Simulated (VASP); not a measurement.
# TiB (Fm-3m) in VASP: relaxation of cell and atoms with PBEsol

Aim: the relaxation of cell and atoms of TiB with PBEsol.

All numbers are computed with VASP 6.6.1; they aren't measurements. Logs are shortened: lines on timing, memory, paths and dates and some standing lists are left out, and cuts for length are marked.

### 1 The cell of the first run

The structure is cubic, space group Fm-3m (No. 225). The conventional cell has a = 3.930 Å, b = 3.930 Å, c = 3.930 Å, α = 90.00°, β = 90.00°, γ = 90.00°. Within 2.6 Å of Ti (site symmetry m-3m) lie 6 B at 1.97 Å. B (site symmetry m-3m) has 6 Ti at 1.97 Å within 2.6 Å.

### 2 Relaxation of cell and atoms, PBEsol

INCAR reads:

```
ALGO = Normal ; EDIFF = 1E-7
EDIFFG = -0.01 ; ENCUT = 500
GGA = PS ; GGA_COMPAT = F
IBRION = 2 ; ISIF = 3
ISMEAR = -1 ; LASPH = T
LCHARG = F ; LREAL = F
LWAVE = F ; NELM = 120
NELMIN = 4 ; NSW = 80
PREC = Accurate ; SIGMA = 0.05
```

KPOINTS reads:

```
k-points
0
Gamma
  11 11 11
```

POSCAR reads:

```
TiB
1.0
    0.0000000000      1.9650000000      1.9650000000
    1.9650000000      0.0000000000      1.9650000000
    1.9650000000      1.9650000000      0.0000000000
Ti B
1 1
Direct
    0.0000000000      0.0000000000      0.0000000000
    0.5000000000      0.5000000000      0.5000000000
```

Potentials or basis: VASP PAW PBE potentials, release 64 (Ti_sv, B).

Started as:

```console
> cat potpaw_PBE.64/Ti_sv/POTCAR potpaw_PBE.64/B/POTCAR > POTCAR
> mpirun -np 1 vasp_std > vasp.out
```

OUTCAR:

```text
EDIFF = 1E-7
   EDIFFG = -0.01
   ENCUT = 500
   GGA = PS
   IBRION = 2
   ISIF = 3
   ISMEAR = -1
   LASPH = T
   LREAL = F
   NELM = 120
   NELMIN = 4
   NSW = 80
   PREC = Accurate

 ion  position               nearest neighbor table
   1  0.000  0.000  0.000-   2 1.97   2 1.97   2 1.97   2 1.97   2 1.97   2 1.97
   2  0.500  0.500  0.500-   1 1.97   1 1.97   1 1.97   1 1.97   1 1.97   1 1.97

  LATTYP: Found a face centered cubic cell.
 ALAT       =     3.9300000000

  Lattice vectors:

 A1 = (   0.0000000000,   1.9650000000,   1.9650000000)
 A2 = (   1.9650000000,   0.0000000000,   1.9650000000)
 A3 = (   1.9650000000,   1.9650000000,   0.0000000000)

Analysis of symmetry for initial positions (statically):
=====================================================================
 Subroutine PRICEL returns:
 Original cell was already a primitive cell.

 Routine SETGRP: Setting up the symmetry group for a
 face centered cubic supercell.

 Subroutine GETGRP returns: Found 48 space group operations
 (whereof 48 operations were pure point group operations)
 out of a pool of 48 trial point group operations.

The static configuration has the point symmetry O_h .

Analysis of symmetry for dynamics (positions and initial velocities):
=====================================================================
 Subroutine PRICEL returns:
 Original cell was already a primitive cell.

 Routine SETGRP: Setting up the symmetry group for a
 face centered cubic supercell.

 Subroutine GETGRP returns: Found 48 space group operations
 (whereof 48 operations were pure point group operations)
 out of a pool of 48 trial point group operations.

The dynamic configuration has the point symmetry O_h .

 Subroutine INISYM returns: Found 48 space group operations
 (whereof 48 operations are pure point group operations),
 and found     1 'primitive' translations

----------------------------------------------------------------------------------------

                                     Primitive cell

  volume of cell :      15.1746

  direct lattice vectors                    reciprocal lattice vectors
     0.000000000  1.965000000  1.965000000    -0.254452926  0.254452926  0.254452926
     1.965000000  0.000000000  1.965000000     0.254452926 -0.254452926  0.254452926
     1.965000000  1.965000000  0.000000000     0.254452926  0.254452926 -0.254452926

  length of vectors
     2.778929650  2.778929650  2.778929650     0.440725396  0.440725396  0.440725396

  position of ions in fractional coordinates (direct lattice)
     0.000000000  0.000000000  0.000000000
     0.500000000  0.500000000  0.500000000

  ion indices of the primitive-cell ions
   primitive index   ion index
                 1           1
                 2           2

----------------------------------------------------------------------------------------

 KPOINTS: k-points

Automatic generation of k-mesh.
 Grid dimensions read from file:
 generate k-points for:   11   11   11

 Generating k-lattice:

  Cartesian coordinates                     Fractional coordinates (reciprocal lattice)
    -0.023132084  0.023132084  0.023132084     0.090909091  0.000000000  0.000000000
     0.023132084 -0.023132084  0.023132084     0.000000000  0.090909091  0.000000000
     0.023132084  0.023132084 -0.023132084     0.000000000  0.000000000  0.090909091

  Length of vectors
     0.040065945  0.040065945  0.040065945

  Shift w.r.t. Gamma in fractional coordinates (k-lattice)
     0.000000000  0.000000000  0.000000000

 Subroutine IBZKPT returns following result:
 ===========================================

 Found     56 irreducible k-points:

 Following reciprocal coordinates:
            Coordinates               Weight
  0.000000  0.000000  0.000000      1.000000
  0.090909  0.000000  0.000000      8.000000
  0.181818  0.000000  0.000000      8.000000
  0.272727  0.000000  0.000000      8.000000
  0.363636  0.000000  0.000000      8.000000
  0.454545  0.000000  0.000000      8.000000
[... 16 lines left out ...]
 -0.272727  0.181818  0.000000     24.000000
 -0.181818  0.181818  0.000000     12.000000
 [... further k-points ...]
   k-points           NKPTS =     56   k-points in BZ     NKDIM =     56   number of bands    NBANDS=     11
   number of dos      NEDOS =    301   number of ions     NIONS =      2
   total plane-waves  NPLWV =   8000
   dimension x,y,z NGX =    20 NGY =   20 NGZ =   20
   dimension x,y,z NGXF=    40 NGYF=   40 NGZF=   40
   ions per type =               1   1
   NGX,Y,Z   is equivalent  to a cutoff of  11.96, 11.96, 11.96 a.u.
   NGXF,Y,Z  is equivalent  to a cutoff of  23.93, 23.93, 23.93 a.u.
 SYSTEM =  unknown system
   PREC   = accura    normal or accurate (medium, high low for compatibility)
   ISTART =      0    job   : 0-new  1-cont  2-samecut
   ICHARG =      2    charge: 1-file 2-atom 10-const
   ISPIN  =      1    spin polarized calculation?
   LNONCOLLINEAR =      F non collinear calculations
   LSORBIT =      F    spin-orbit coupling
   LASPH  =      T    aspherical Exc in radial PAW
   ENCUT  =  500.0 eV  36.75 Ry    6.06 a.u.   5.07  5.07  5.07*2*pi/ulx,y,z
   NELM   =    120;   NELMIN=  4; NELMDL= -5     # of ELM steps
   EDIFF  = 0.1E-06   stopping-criterion for ELM
   LREAL  =      F    real-space projection
   EDIFFG = -.1E-01   stopping-criterion for IOM
   NSW    =     80    number of steps for IOM
   IBRION =      2    ionic relax: 0-MD 1-quasi-New 2-CG
   NFREE  =      1    steps in history (QN), initial steepest desc. (CG)
   ISIF   =      3    stress and relaxation
   ISYM   =      2    0-nonsym 1-usesym 2-fastsym
   POTIM  = 0.5000    time-step for ionic-motion
   TEBEG  =    0.0;   TEEND  =   0.0 temperature during run
   PSTRESS=    0.0 pullay stress
   NELECT =      15.0000    total number of electrons
   NUPDOWN=      -1.0000    fix difference up-down
   EMIN   =  10.00;   EMAX   =-10.00  energy-range for DOS
   EFERMI =   0.00;   METHOD = LEGACY
   ISMEAR =    -1;   SIGMA  =   0.05  broadening in eV -4-tet -1-fermi 0-gaus
   EFERMI_NEDOS =   21; number of points for ismear=-14 and -15
   IALGO  =     38    algorithm
   IMIX   =      4    mixing-type and parameters
     AMIX     =   0.40;   BMIX     =  1.00
     AMIX_MAG =   1.60;   BMIX_MAG =  1.00
  volume/ion in A,a.u.               =       7.59        51.20
  Fermi-wavevector in a.u.,A,eV,Ry     =   1.630795  3.081756 36.184589  2.659492
  Thomas-Fermi vector in A             =   2.723037
   LORBIT       =      0    0 simple, 1 ext, 2 COOP (PROOUT), +10 PAW based schemes
   GGA     = PS    functional components
   LHFCALC =     F    Hartree Fock is set to
   AEXX    =    0.0000 exact exchange contribution
   IVDW    =     0    specifies the selected vdW correction
   LEPSILON=     F    determine dielectric tensor
   LRPA    =     F    only Hartree local field effects (RPA)
 conjugate gradient relaxation of ions
 non-spin polarized calculation
  energy-cutoff  :      500.00
  volume of cell :       15.17
 maximum number of plane-waves:       393
   NGX = 11   NGY = 11   NGZ = 11

--------------------------------------- Ionic step        1  -------------------------------------------

 number of electron      15.0000007 magnetization

 Free energy of the ion-electron system (eV)
  ---------------------------------------------------
  ext. energy  EPLUGINS =         0.00000000
  ---------------------------------------------------
  free energy    TOTEN  =       -13.41688726 eV

  energy without entropy =      -13.41001150  energy(sigma->0) =      -13.41344938

 E-fermi :  11.6509     XC(G=0): -14.2092

 val. band max:       11.5783705895   @ k =   0.3636   0.1818   0.0909
 cond. band min:      11.6925359208   @ k =  -0.1818   0.0909   0.0000
 fundamental gap:      0.1141653313
 Fermi energy:        11.6508591143

 k-point     1 :       0.0000    0.0000    0.0000
  band No.  band energies     occupation
      1     -42.4692      2.00000
      2     -18.3166      2.00000
      3     -18.3166      2.00000
      4     -18.3166      2.00000
      5       1.7704      2.00000
      6      13.4897      0.00000
      7      13.4897      0.00000
      8      13.4897      0.00000
      9      15.2296      0.00000
     10      15.2296      0.00000
     11      17.9441      0.00000
[... 797 lines left out ...]
 POSITION                                       TOTAL-FORCE (eV/Angst)
 -----------------------------------------------------------------------------------
      0.00000      0.00000      0.00000         0.000000      0.000000     -0.000000
      2.25322      2.25322      2.25322        -0.000000     -0.000000      0.000000
 -----------------------------------------------------------------------------------
    total drift:                                0.000000     -0.000000     -0.000000

  FREE ENERGIE OF THE ION-ELECTRON SYSTEM (eV)
  ---------------------------------------------------
  free  energy   TOTEN  =       -16.0404315087 eV

  energy  without entropy=      -16.0293902206  energy(sigma->0) =      -16.03491086

--------------------------------------- Ionic step        5  -------------------------------------------

 number of electron      15.0000003 magnetization

 Free energy of the ion-electron system (eV)
  ---------------------------------------------------
  ext. energy  EPLUGINS =         0.00000000
  ---------------------------------------------------
  free energy    TOTEN  =       -16.04277867 eV

  energy without entropy =      -16.03183868  energy(sigma->0) =      -16.03730868

 E-fermi :   7.4180     XC(G=0): -12.1920

 val. band max:        7.4170104436   @ k =   0.4545   0.2727   0.0909
 cond. band min:       7.4213327046   @ k =   0.2727   0.1818   0.0000
 fundamental gap:      0.0043222610
 Fermi energy:         7.4179829217

 k-point     1 :       0.0000    0.0000    0.0000
  band No.  band energies     occupation
      1     -48.0753      2.00000
      2     -24.2975      2.00000
      3     -24.2975      2.00000
      4     -24.2975      2.00000
      5      -1.6573      2.00000
      6       8.8185      0.00000
      7       8.8185      0.00000
      8       8.8185      0.00000
      9       9.7440      0.00000
     10       9.7440      0.00000
     11      11.9867      0.00000
[... 344 lines left out ...]
 POSITION                                       TOTAL-FORCE (eV/Angst)
 -----------------------------------------------------------------------------------
      0.00000      0.00000      0.00000         0.000000     -0.000000      0.000000
      2.24290      2.24290      2.24290        -0.000000      0.000000     -0.000000
 -----------------------------------------------------------------------------------
    total drift:                                0.000000     -0.000000     -0.000000

  FREE ENERGIE OF THE ION-ELECTRON SYSTEM (eV)
  ---------------------------------------------------
  free  energy   TOTEN  =       -16.0427786746 eV

  energy  without entropy=      -16.0318386765  energy(sigma->0) =      -16.03730868

 reached required accuracy - stopping structural energy minimisation
```

Run time: 76 s. Hardware: 1 thread of Intel Xeon (Emerald Rapids), shared host; peak memory 0.13 GiB.

What came out:

| Quantity | Value |
| --- | --- |
| Free energy | -16.0428 eV |
| Relaxed volume | 11.28 Å³/atom |
| Relaxed cell | a = 3.172 Å, b = 3.172 Å, c = 3.172 Å, α = 60.00°, β = 60.00°, γ = 60.00° |
| Space group after relaxing (to 0.1 Å) | Fm-3m (No. 225) |
| Energy gained by relaxing | 1312.9 meV/atom |
| Ionic steps | 5 |
| Pressure after relaxing | 0.0 GPa |
| Band gap on the k mesh | zero (an odd number of electrons rules out a gap without spin polarisation) |

Step by step:
```csv
step,energy change (eV),largest force (eV/Å),pressure (GPa),volume (Å³)
1,0.0000,0.0000,156.02,15.17
2,-0.0926,0.0000,-35.11,37.87
3,-2.6069,0.0000,-6.63,23.46
4,-2.6235,0.0000,-2.43,22.88
5,-2.6259,0.0000,0.05,22.57
```

Final structure:
```xyz
2
Lattice="0.0000 2.2429 2.2429 2.2429 0.0000 2.2429 2.2429 2.2429 0.0000" Properties=species:S:1:pos:R:3 pbc="T T T"
Ti    0.0000    0.0000    0.0000
B     2.2429    2.2429    2.2429
```

Levels at points of the mesh, in eV from the Fermi level:
```
           k point  band 4  band 5  band 6  band 7  band 8  band 9  band 10  band 11
(0.00, 0.00, 0.00)  -31.72   -9.08    1.40    1.40    1.40    2.33     2.33     4.57
```

Caveat: the volume moved by over 15 % at a fixed basis, so the end points are rough; the PAW data sets were made with another functional, which shifts forces and pressure a little; an odd number of electrons without spin polarisation forces a metal; a magnetic or distorted state may lie lower.
